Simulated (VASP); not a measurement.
Runs of VASP 6.6.1 on Ag. The structure is that of space group Fm-3m (No. 225), or close to it. The cells are those of the table. 

```csv
task,cell,gap on the mesh (eV),pressure (GPa)
single point,"a = 2.676 Å, angles 60.0°, 1 atom",none,43.1
relaxation of cell and atoms,"relaxed to 44 GPa from a = 2.675 Å, angles 60.0°, 1 atom",none,44.0
single point,"a = 2.866 Å, angles 60.0°, 1 atom",none,-0.2
relaxation of cell and atoms,"relaxed to 44 GPa from a = 2.676 Å, angles 60.0°, 1 atom",none,44.0
single point,"a = 2.675 Å, angles 60.0°, 1 atom",none,(a)
```

Alike in all rows: level PBEsol; potentials or basis VASP PAW PBE potentials, release 64 (Ag); no spin polarisation; k mesh 17 × 17 × 17; cutoff (eV) 500; smearing fermi-dirac 0.1 eV.

Task: Fill in the values left out.

Result: (a) 43.4.

Caveats: the PAW data sets were made with another functional, which shifts forces and pressure a little; the cell stands under pressure (at least some runs); the cell is relaxed towards a set pressure, so the run minimises the enthalpy, not the energy (at least some runs).

A k mesh can miss the band edges, and the runs leave out spin-orbit coupling on Ag.

A gap of «none» marks levels without a gap at the run's occupations.

Wall-clock times: PBEsol single point (3 runs), 16 to 18 s each; PBEsol cell relaxation (2 runs), 26 to 28 s each. They ran on one MPI rank of Intel Xeon 8259CL. Launch command: `mpirun -np 1 vasp_std > vasp.out`. Each time covers all that its run computed. The hosts were shared with other jobs, which can slow a run.
